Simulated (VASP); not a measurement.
Set up this calculation in VASP 6.6.1, as the native input.

```
Task                   : relaxation of cell and atoms
Functional             : PBEsol
Potentials or basis    : VASP PAW PBE potentials, release 64 (Be, Te)
Cutoff                 : 600 eV
k mesh                 : 10 × 10 × 10
Occupations            : gaussian, width 0.02 eV
Spin                   : no spin polarisation
Dipole correction      : no
Further INCAR settings : ALGO = Normal; EDIFF = 1e-07; IBRION = 2; EDIFFG = -0.002; NSW = 100; ISIF = 3
```

The structure of BeTe lies in POSCAR:

```
BeTe
1.0
    0.0000000000      2.8150000000      2.8150000000
    2.8150000000      0.0000000000      2.8150000000
    2.8150000000      2.8150000000      0.0000000000
Be Te
1 1
Direct
    0.0000000000      0.0000000000      0.0000000000
    0.2500000000      0.2500000000      0.2500000000
```

One way to write it, as run:

INCAR

```
PREC = Accurate ; ENCUT = 600
EDIFF = 1E-7 ; ISMEAR = 0
SIGMA = 0.02 ; LREAL = False
LASPH = True ; NELM = 120
ALGO = Normal ; ISIF = 3
LWAVE = False ; LCHARG = False
GGA = PS ; IBRION = 2
NSW = 100 ; EDIFFG = -0.002
GGA_COMPAT = False ; NELMIN = 4
```

KPOINTS

```
regular mesh
0
Gamma
  10 10 10
```

Potentials or basis: VASP PAW PBE potentials, release 64 (Be, Te).

Command:

```console
$ cat potpaw_PBE.64/Be/POTCAR potpaw_PBE.64/Te/POTCAR > POTCAR
$ mpirun -np 1 vasp_std > vasp.out
```

It gave:

The relaxed volume is 22.10 Å³/atom, the relaxed cell is a = 3.968 Å, b = 3.968 Å, c = 3.968 Å, α = 60.00°, β = 60.00°, γ = 60.00° and the space group after relaxing (to 0.1 Å) is F-43m (No. 216). The energy gained by relaxing is 0.4 meV/atom and the ionic steps are 3. The pressure after relaxing is 0.0 GPa and the band gap on the k mesh is 1.83 eV (least direct gap 3.59 eV).

Caveat: the PAW data sets were made with another functional, which shifts forces and pressure a little; spin-orbit coupling is left out, which moves the levels of the heavy elements.

Run time: 27 s on 1 thread of Intel(R) Xeon(R) Platinum 8259CL CPU @ 2.50GHz (Skylake/Cascade Lake) (shared host), peak memory 0.19 GiB.
